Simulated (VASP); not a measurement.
# FeNi3 (Pm-3m) in VASP: electric field gradients with PBE

Aim: the electric field gradients of FeNi3 with PBE.

All numbers are computed with VASP 6.6.1; they aren't measurements. Logs are shortened: lines on timing, memory, paths and dates and some standing lists are left out, and cuts for length are marked.

### Step 1. The cell of the first run

It takes space group Pm-3m (No. 221, cubic). The conventional cell has a = 3.545 Å, b = 3.545 Å, c = 3.545 Å, α = 90.00°, β = 90.00°, γ = 90.00°. Fe (site symmetry m-3m) has 12 Ni at 2.51 Å within 3.3 Å. Within 3.3 Å of Ni (site symmetry 4/mmm) lie 4 Fe at 2.51 Å and 8 Ni at 2.51 Å.

### Step 2. Electric field gradients, PBE, collinear spin, ferrimagnetic start

INCAR

```
PREC = Accurate
ENCUT = 520
EDIFF = 1E-8
ISMEAR = -1
SIGMA = 0.05
LREAL = F
LASPH = T
NELM = 150
ALGO = Normal
ISIF = 2
LWAVE = F
LCHARG = F
ISPIN = 2
MAGMOM = 3 -1.5 1.5 1.5
LORBIT = 11
LMAXMIX = 4
GGA = PE
LEFG = T
NBANDS = 31
```

KPOINTS

```
regular mesh
0
Gamma
  9 9 9
```

POSCAR

```
FeNi3
1.0
    3.5450000000      0.0000000000      0.0000000000
    0.0000000000      3.5450000000      0.0000000000
    0.0000000000      0.0000000000      3.5450000000
Fe Ni
1 3
Direct
    0.0000000000      0.0000000000      0.0000000000
    0.0000000000      0.5000000000      0.5000000000
    0.5000000000      0.0000000000      0.5000000000
    0.5000000000      0.5000000000      0.0000000000
```

Potentials or basis: VASP PAW PBE potentials, release 64 (Fe, Ni).

Command:

```console
$ cat potpaw_PBE.64/Fe/POTCAR potpaw_PBE.64/Ni/POTCAR > POTCAR
$ mpirun -np 1 vasp_std > vasp.out
```

OUTCAR:

```text
PREC = Accurate
   ENCUT = 520
   EDIFF = 1E-8
   ISMEAR = -1
   LREAL = F
   LASPH = T
   NELM = 150
   ISIF = 2
   ISPIN = 2
   LORBIT = 11
   GGA = PE

 ion  position               nearest neighbor table
   1  0.000  0.000  0.000-   2 2.51   3 2.51   4 2.51   2 2.51   3 2.51   2 2.51   4 2.51   2 2.51
                             3 2.51   4 2.51   3 2.51   4 2.51
   2  0.000  0.500  0.500-   1 2.51   3 2.51   4 2.51   1 2.51   4 2.51   1 2.51   3 2.51   1 2.51
                             3 2.51   4 2.51   4 2.51   3 2.51
   3  0.500  0.000  0.500-   1 2.51   2 2.51   4 2.51   1 2.51   4 2.51   2 2.51   4 2.51   4 2.51
                             1 2.51   2 2.51   1 2.51   2 2.51
   4  0.500  0.500  0.000-   1 2.51   2 2.51   3 2.51   2 2.51   3 2.51   1 2.51   3 2.51   3 2.51
                             1 2.51   2 2.51   2 2.51   1 2.51

  LATTYP: Found a simple cubic cell.
 ALAT       =     3.5450000000

  Lattice vectors:

 A1 = (   3.5450000000,   0.0000000000,   0.0000000000)
 A2 = (   0.0000000000,   3.5450000000,   0.0000000000)
 A3 = (   0.0000000000,   0.0000000000,   3.5450000000)

Analysis of symmetry for initial positions (statically):
=====================================================================
 Subroutine PRICEL returns:
 Original cell was already a primitive cell.

 Routine SETGRP: Setting up the symmetry group for a
 simple cubic supercell.

 Subroutine GETGRP returns: Found 48 space group operations
 (whereof 48 operations were pure point group operations)
 out of a pool of 48 trial point group operations.

The static configuration has the point symmetry O_h .

Analysis of symmetry for dynamics (positions and initial velocities):
=====================================================================
 Subroutine PRICEL returns:
 Original cell was already a primitive cell.

 Routine SETGRP: Setting up the symmetry group for a
 simple cubic supercell.

 Subroutine GETGRP returns: Found 48 space group operations
 (whereof 48 operations were pure point group operations)
 out of a pool of 48 trial point group operations.

The dynamic configuration has the point symmetry O_h .

Analysis of structural, dynamic, and magnetic symmetry:
=====================================================================
 Subroutine PRICEL returns:
 Original cell was already a primitive cell.

 Routine SETGRP: Setting up the symmetry group for a
 simple cubic supercell.

 Subroutine GETGRP returns: Found 16 space group operations
 (whereof 16 operations were pure point group operations)
 out of a pool of 48 trial point group operations.

The overall configuration has the point symmetry D_4h.

 Subroutine INISYM returns: Found 16 space group operations
 (whereof 16 operations are pure point group operations),
 and found     1 'primitive' translations

----------------------------------------------------------------------------------------

                                     Primitive cell

  volume of cell :      44.5501

  direct lattice vectors                    reciprocal lattice vectors
     3.545000000  0.000000000  0.000000000     0.282087447  0.000000000  0.000000000
     0.000000000  3.545000000  0.000000000     0.000000000  0.282087447  0.000000000
     0.000000000  0.000000000  3.545000000     0.000000000  0.000000000  0.282087447

  length of vectors
     3.545000000  3.545000000  3.545000000     0.282087447  0.282087447  0.282087447

  position of ions in fractional coordinates (direct lattice)
     0.000000000  0.000000000  0.000000000
     0.000000000  0.500000000  0.500000000
     0.500000000  0.000000000  0.500000000
     0.500000000  0.500000000  0.000000000

  ion indices of the primitive-cell ions
   primitive index   ion index
                 1           1
                 2           2
                 3           3
                 4           4

[... 86 lines left out ...]
   ISMEAR =    -1;   SIGMA  =   0.05  broadening in eV -4-tet -1-fermi 0-gaus
   EFERMI_NEDOS =   21; number of points for ismear=-14 and -15
   IALGO  =     38    algorithm
   IMIX   =      4    mixing-type and parameters
     AMIX     =   0.40;   BMIX     =  1.00
     AMIX_MAG =   1.60;   BMIX_MAG =  1.00
  volume/ion in A,a.u.               =      11.14        75.16
  Fermi-wavevector in a.u.,A,eV,Ry     =   1.552577  2.933945 32.796776  2.410495
  Thomas-Fermi vector in A             =   2.656932
   LORBIT       =     11    0 simple, 1 ext, 2 COOP (PROOUT), +10 PAW based schemes
   GGA     = PE    functional components
   LHFCALC =     F    Hartree Fock is set to
   AEXX    =    0.0000 exact exchange contribution
   IVDW    =     0    specifies the selected vdW correction
   LEPSILON=     F    determine dielectric tensor
   LRPA    =     F    only Hartree local field effects (RPA)
 spin polarized calculation
  energy-cutoff  :      520.00
  volume of cell :       44.55
 maximum number of plane-waves:      1217
 NGX is ok and might be reduce to    28

 number of electron      37.9999985 magnetization       4.7471511

 Free energy of the ion-electron system (eV)
  ---------------------------------------------------
  ext. energy  EPLUGINS =         0.00000000
  ---------------------------------------------------
  free energy    TOTEN  =       -25.00595776 eV

  energy without entropy =      -24.97638454  energy(sigma->0) =      -24.99117115

 E-fermi :   8.5799     XC(G=0): -13.1426

 val. band max:        8.5739065005   @ k =   0.4444   0.4444   0.0000
 cond. band min:       8.5848677032   @ k =   0.1111   0.4444   0.3333
 fundamental gap:      0.0109612027
 Fermi energy:         8.5799279809

 spin component 1

 k-point     1 :       0.0000    0.0000    0.0000
  band No.  band energies     occupation
      1      -0.4934      1.00000
      2       3.2867      1.00000
      3       3.2867      1.00000
      4       3.9601      1.00000
      5       4.0256      1.00000
      6       4.0256      1.00000
[... 805 lines left out ...]
     30      22.1600      0.00000
     31      22.7563      0.00000

 [... further k-points ...]

 spin component 2

 k-point     1 :       0.0000    0.0000    0.0000
  band No.  band energies     occupation
      1      -0.4561      1.00000
      2       4.3253      1.00000
      3       4.3253      1.00000
      4       4.3326      1.00000
      5       5.0229      1.00000
      6       5.0229      1.00000
[... 805 lines left out ...]
     30      22.4819      0.00000
     31      23.0367      0.00000

 [... further k-points ...]

------------------------ aborting loop because EDIFF is reached ----------------------------------------

  FORCE on cell =-STRESS in cart. coord.  units (eV):
  Direction    XX          YY          ZZ          XY          YZ          ZX
  --------------------------------------------------------------------------------------
  -------------------------------------------------------------------------------------
  Total       -0.0657494     -0.0657153     -0.0657153     -0.0000000      0.0000000      0.0000000
  in kB       -2.3645774     -2.3633522     -2.3633522     -0.0000000      0.0000000      0.0000000
  external PRESSURE =      -2.3637606 kB  Pullay stress =       0.0000000 kB

 VOLUME and BASIS-vectors are now :
 -----------------------------------------------------------------------------
  energy-cutoff  :      520.00
  volume of cell :       44.55
      direct lattice vectors                 reciprocal lattice vectors
     3.545000000  0.000000000  0.000000000     0.282087447  0.000000000  0.000000000
     0.000000000  3.545000000  0.000000000     0.000000000  0.282087447  0.000000000
     0.000000000  0.000000000  3.545000000     0.000000000  0.000000000  0.282087447

 POSITION                                       TOTAL-FORCE (eV/Angst)
 -----------------------------------------------------------------------------------
      0.00000      0.00000      0.00000         0.000000      0.000000      0.000000
      0.00000      1.77250      1.77250         0.000000      0.000000      0.000000
      1.77250      0.00000      1.77250         0.000000      0.000000      0.000000
      1.77250      1.77250      0.00000         0.000000      0.000000      0.000000
 -----------------------------------------------------------------------------------
    total drift:                                0.000000      0.000000      0.000000

  FREE ENERGIE OF THE ION-ELECTRON SYSTEM (eV)
  ---------------------------------------------------
  free  energy   TOTEN  =       -25.0059577552 eV

  energy  without entropy=      -24.9763845361  energy(sigma->0) =      -24.99117115

 Electric field gradients (V/A^2)
---------------------------------------------------------------------
 ion       V_xx      V_yy      V_zz      V_xy      V_xz      V_yz
---------------------------------------------------------------------
   1      -0.000     0.000     0.000    -0.000    -0.000    -0.000
   2       1.366    -0.683    -0.683    -0.000     0.000     0.000
   3      -0.683     1.366    -0.683    -0.000     0.000     0.000
   4      -0.683    -0.683     1.366    -0.000     0.000    -0.000
---------------------------------------------------------------------

 Electric field gradients after diagonalization (V/A^2)
 (convention: |V_zz| > |V_xx| > |V_yy|)
----------------------------------------------------------------------
 ion       V_xx      V_yy      V_zz     asymmetry (V_yy - V_xx)/ V_zz
----------------------------------------------------------------------
   1       0.000     0.000    -0.000       0.000
   2      -0.683    -0.683     1.366       0.000
   3      -0.683    -0.683     1.366       0.000
   4      -0.683    -0.683     1.366       0.000
----------------------------------------------------------------------

           NMR quadrupolar parameters

 Cq : quadrupolar parameter    Cq=e*Q*V_zz/h
 eta: asymmetry parameters     (V_yy - V_xx)/ V_zz
 Q  : nuclear electric quadrupole moment in mb (millibarn)
----------------------------------------------------------------------
 ion       Cq(MHz)       eta       Q (mb)
----------------------------------------------------------------------
   1      -0.000       0.000       1.000
   2       0.003       0.000       1.000
   3       0.003       0.000       1.000
   4       0.003       0.000       1.000
----------------------------------------------------------------------

 total charge

# of ion       s       p       d       tot
------------------------------------------
    1        0.474   0.501   6.113   7.087
    2        0.503   0.508   8.325   9.336
    3        0.503   0.508   8.325   9.336
    4        0.503   0.508   8.325   9.336
--------------------------------------------------
tot          1.984   2.025  31.086  35.095

 magnetization (x)

# of ion       s       p       d       tot
------------------------------------------
    1        0.012  -0.000   2.889   2.901
    2       -0.015  -0.044   0.685   0.626
    3       -0.015  -0.044   0.685   0.626
    4       -0.015  -0.044   0.685   0.626
--------------------------------------------------
tot         -0.034  -0.133   4.946   4.778
```

Run time: 5.7 min. Hardware: 1 thread of Intel Xeon 8481C, shared host; peak memory 0.28 GiB.

Results:

* Free energy: -25.0060 eV
* Pressure: -0.2 GPa
* Net moment: 4.75 μB per cell
* Site moments: Fe +2.90; Ni +0.63 μB
* Largest electric field gradient by atom: Fe +0.0; Ni +1.4 V/Å²
* Valence electrons inside the program's atomic spheres: Fe 7.09; Ni 9.34

Electric field gradients, principal values (V/Å²):
```csv
atom,least,middle,greatest (by size)
1 Fe,0.000,0.000,0.000
2 Ni,-0.683,-0.683,1.366
3 Ni,-0.683,-0.683,1.366
4 Ni,-0.683,-0.683,1.366
```

Caveat: without QUAD_EFG the Cq values of the log hold for a quadrupole moment of 1 mb, not for the nuclei.
